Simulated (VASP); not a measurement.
A run of VASP 6.6.1 is set up as follows.

INCAR

```
SYSTEM = Al5Co3Ni2
ALGO = All ; EDIFF = 1E-6
ENCUT = 540 ; GGA = PE
GGA_COMPAT = .FALSE. ; ISEARCH = 1
ISIF = 2 ; ISMEAR = 0
ISPIN = 2 ; KPAR = 4
LASPH = .TRUE. ; LCHARG = .FALSE.
LMAXMIX = 4 ; LORBIT = 11
LREAL = .FALSE. ; LWAVE = .FALSE.
MAGMOM = 0 0 0 0 0 3 3 3 2 2 ; NBANDS = 46
NELM = 300 ; PREC = Accurate
SIGMA = 0.1
```

KPOINTS

```
k-points
0
G
  6 6 2
  0 0 0
```

File POSCAR:

```
Al5Co3Ni2
1.0
    2.9593448800      0.0000000000      0.0000000000
    0.0000000000      2.9593448800      0.0000000000
    0.0000000000      0.0000000000     14.7967243900
Al Co Ni
5 3 2
Direct
    0.5000000000      0.5000000000      0.0000000000
    0.5000000000      0.5000000000      0.2000000000
    0.5000000000      0.5000000000      0.4000000000
    0.5000000000      0.5000000000      0.6000000000
    0.5000000000      0.5000000000      0.8000000000
    0.0000000000      0.0000000000      0.3000000000
    0.0000000000      0.0000000000      0.5000000000
    0.0000000000      0.0000000000      0.7000000000
    0.0000000000      0.0000000000      0.9000000000
    0.0000000000      0.0000000000      0.1000000000
```

Potentials or basis: VASP PAW PBE potentials, release 64 (Al, Co, Ni).

The run is started by

```console
$ cat potpaw_PBE.64/Al/POTCAR potpaw_PBE.64/Co/POTCAR potpaw_PBE.64/Ni/POTCAR > POTCAR
$ mpirun -np 4 vasp_std > vasp.out
```

Problem. What does it give for the pressure?

Solution. -12.6 GPa.

Problem. Estimate the net moment.

Solution. 0.37 μB per cell.

Forces in eV/Å, atoms in the order of the input:
```
Al   0.000  0.000  0.000
Al   0.000  0.000  0.384
Al   0.000  0.000  0.017
Al   0.000  0.000 -0.017
Al   0.000  0.000 -0.384
Co   0.000  0.000 -0.014
Co   0.000  0.000  0.000
Co   0.000  0.000  0.014
Ni   0.000  0.000 -0.037
Ni   0.000  0.000  0.037
```

Caveat: the cell stands under tension.

Time and hardware: the PBE single point behind this (10 atoms in its input) took 8 min on 4 MPI ranks of Intel Xeon 6975P-C (Granite Rapids). The host was shared, so the time is rough.
